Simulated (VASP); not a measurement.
A run of VASP 6.6.1:

The input INCAR:

```
ALGO = Normal
DIPOL = 0.5 0.5 0.380
EDIFF = 1E-6
ENCUT = 400
GGA = PE
GGA_COMPAT = False
IDIPOL = 3
ISIF = 2
ISMEAR = 0
IVDW = 12
LASPH = True
LCHARG = False
LDIPOL = True
LREAL = False
LWAVE = False
NBANDS = 26
NELM = 120
NELMDL = -8
PREC = Accurate
SIGMA = 0.05
```

File KPOINTS:

```
k-points
0
Gamma
  6 6 1
```

Contents of POSCAR:

```
InAs
1.0
    4.3353547912      0.0000000000      0.0000000000
   -2.1676773956      3.7545273836      0.0000000000
    0.0000000000      0.0000000000     18.8390652132
In As
2 2
Direct
    0.3333333333      0.6666666667      0.2744049425
    1.3333333333     -0.3333333333      0.5201460424
    0.6666666667      0.3333333333      0.2388653550
    1.0000000000      0.0000000000      0.4846064549
```

Potentials or basis: VASP PAW PBE potentials, release 64 (In_d, As).

The run is started by

```bash
$ cat potpaw_PBE.64/In_d/POTCAR potpaw_PBE.64/As/POTCAR > POTCAR
$ mpirun -np 1 vasp_std > vasp.out
```

Hardware: 1 thread of Intel Xeon 8481C (shared host).

Task: How long does it take, and how much memory?

Result: It took 66 s on 1 thread of Intel Xeon 8481C, on a shared host, peak memory 0.32 GiB. Counts: scf iterations 25, k points 7.
